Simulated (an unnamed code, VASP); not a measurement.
# GaP in VASP and in the unnamed code

```
Ga P
1.0
     0.00000    2.74514    2.74514
     2.74514    0.00000    2.74514
     2.74514    2.74514    0.00000
Ga P
1 1
Cartesian
  0.0000 0.0000 0.0000
  1.3726 1.3726 1.3726
```

Alike in both runs: task single point; functional PBE; k mesh 8 × 8 × 8; no spin polarisation.

|  | VASP | unnamed code |
| --- | --- | --- |
| version | VASP 6.6.1 | unnamed code |
| potentials or method | VASP PAW PBE potentials, release 64 (Ga_d, P), cutoff 500 eV | PAW plane waves |
| occupations | fermi-dirac, width 0.1 eV | fermi-dirac |
| valence electrons in the cell | 18 | 18 |

VASP gave:

- pressure (GPa): 0.6

Q: What did the unnamed code give for the same quantities?

A: Pressure (GPa): 0.7.
